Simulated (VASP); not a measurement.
Input of a VASP 6.6.1 run:

The input INCAR:

```
SYSTEM = VN2
PREC     = Accurate       ! precision mode
ENCUT    = 520            ! plane-wave cutoff, eV
EDIFF    = 1E-6           ! SCF threshold, eV
ISMEAR   = 0              ! smearing method
SIGMA    = 0.15           ! smearing width, eV
LREAL    = .FALSE.        ! projectors in reciprocal space
LASPH    = .TRUE.         ! aspherical terms in the spheres
NELM     = 100            ! most SCF steps
ALGO     = Fast           ! electronic algorithm
ISIF     = 2              ! what is computed and relaxed
LWAVE    = .FALSE.        ! write WAVECAR
LCHARG   = .TRUE.         ! write CHGCAR
GGA      = PE             ! functional
LELF     = .TRUE.         ! ELF
LVHAR    = .TRUE.       
NBANDS   = 32             ! bands
```

Contents of KPOINTS:

```
regular mesh
0
G
  16 16 16
  0 0 0
```

Contents of POSCAR:

```
VN2
1.0
   -2.1533489894      2.1533489894      2.5463471024
    2.1533489894     -2.1533489894      2.5463471024
    2.1533489894      2.1533489894     -2.5463471024
V N
2 4
Direct
    0.2500000000      0.2500000000      0.0000000000
    0.7500000000      0.7500000000      0.0000000000
    0.1135731475      0.6135731475      0.7271462950
    0.6135731475      0.8864268525      0.5000000000
    0.8864268525      0.3864268525      0.2728537050
    0.3864268525      0.1135731475      0.5000000000
```

Potentials or basis: VASP PAW PBE potentials, release 64 (V_sv, N).

Run with:

```console
$ cat potpaw_PBE.64/V_sv/POTCAR potpaw_PBE.64/N/POTCAR > POTCAR
$ mpirun -np 1 vasp_std > vasp.out
```

Task: What does it give for the largest force?

Result: 0.069 eV/Å.

Task: Predict the pressure.

Result: -6.0 GPa.

Forces on the atoms (eV/Å):
```
V    0.000  0.000  0.000
V    0.000  0.000  0.000
N   -0.049 -0.049  0.000
N    0.049 -0.049  0.000
N    0.049  0.049  0.000
N   -0.049  0.049  0.000
```

Caveat: the cell differs from its parent crystal (strain +0.000 along x and y, +0.025 along z); the stress differs along the axes, from -12 to -3 GPa; the run has no spin polarisation.

Timing: the PBE single point behind this (6 atoms in its input) took 8 min of wall time on one MPI rank of virtual AMD Turin. The host was shared with other jobs.
